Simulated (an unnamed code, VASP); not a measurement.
MgZn4Te: VASP beside the unnamed code

Contents of INCAR:

```
PREC = Accurate
ENCUT = 600
EDIFF = 1E-6
ISMEAR = 0
SIGMA = 0.1
LREAL = False
LASPH = True
NELM = 100
ALGO = Fast
ISIF = 3
LWAVE = False
LCHARG = False
GGA = PE
IBRION = 2
NSW = 90
EDIFFG = -0.04
```

The input KPOINTS:

```
regular mesh
0
Gamma
  4 4 4
```

POSCAR

```
MgZn4Te
1.0
   -2.7133620900      2.7133620900      3.5830647700
    2.7133620900     -2.7133620900      3.5830647700
    2.7133620900      2.7133620900     -3.5830647700
Mg Zn Te
1 4 1
Direct
    0.0000000000      0.0000000000      0.0000000000
    0.6250738500      0.1250738500      0.5000000000
    0.1250738500      0.6250738500      0.5000000000
    0.3749261500      0.8749261500      0.5000000000
    0.8749261500      0.3749261500      0.5000000000
    0.5000000000      0.5000000000      0.0000000000
```

Input for the unnamed code:

```yaml
crystal:
  lattice:
    - [-2.71336209, 2.71336209, 3.58306477]
    - [2.71336209, -2.71336209, 3.58306477]
    - [2.71336209, 2.71336209, -3.58306477]
  atoms:
    - { symbol: Mg, position: [0.0, 0.0, 0.0] }
    - { symbol: Zn, position: [0.62507385, 0.12507385, 0.5] }
    - { symbol: Zn, position: [0.12507385, 0.62507385, 0.5] }
    - { symbol: Zn, position: [0.37492615, 0.87492615, 0.5] }
    - { symbol: Zn, position: [0.87492615, 0.37492615, 0.5] }
    - { symbol: Te, position: [0.5, 0.5, 0.0] }
basis:
  ecutwfc: 420
kpoints:
  mp_grid: { grid: [4, 4, 4] }
hamiltonian:
  xc: pbe
scf:
  occupations: { method: gaussian, width: 0.1 }
  lower_state_search: "off"
output:
  forces: true
  stress: true
  eigenvalues: true
relax:
  adjacent_minimum: "off"
  f_tol: 0.04
  max_steps: 70
  cell: { stress_tol: 0.4 }
```

Alike in both runs: task relaxation of cell and atoms; functional PBE; k mesh 4 × 4 × 4; occupations gaussian, width 0.1 eV; no spin polarisation.

```csv
,VASP,unnamed code
version,VASP 6.6.1,unnamed code
potentials or method,"VASP PAW PBE potentials, release 64 (Mg, Zn, Te), cutoff 600 eV","scalar-relativistic, plane waves, PAW"
valence electrons in the cell,56,74
```

The unnamed code gave:

```
gap on the k mesh at the Fermi level, each at its own relaxed structure (eV) : none
relaxed volume (Å³/atom)                                                     : 24.66
relaxed length of the cell vector where the two differ most in proportion (Å)              : 6.305
```

Estimate VASP's values.

gap on the k mesh at the Fermi level, each at its own relaxed structure (eV): none; relaxed volume (Å³/atom): 24.61; relaxed length of the cell vector where the two differ most in proportion (Å): 6.305.

A gap of «none» marks a metal or a gap that the smearing closes. VASP's potentials hold 56 valence electrons a cell and the unnamed code's 74, so a difference there can come from the potentials and not from the codes.

The k mesh is coarse, so the values compare programs but aren't converged. Spin-orbit coupling is off throughout. Noted on VASP's run: the volume moved by over 15 %.

Run times:

|  | VASP | unnamed code |
| --- | --- | --- |
| wall time | not given | 38 s |
| run on | 1 core | 1 thread |
| processor | Intel Xeon 8259CL | Intel Xeon 6975P-C (Granite Rapids) |
| launch command | `mpirun -np 1 vasp_std > vasp.out` | `dft run input.yaml --threads 1 --pin off --max-ram 2560MiB --backend cpu --events-out ev --progress --plain --runs-dir out` |

Each run was timed once on a host shared with other jobs, which can slow it. The unnamed code's time covers its whole relaxation, of 14 steps. The unnamed code was a development build. These times show the scale of the cost.
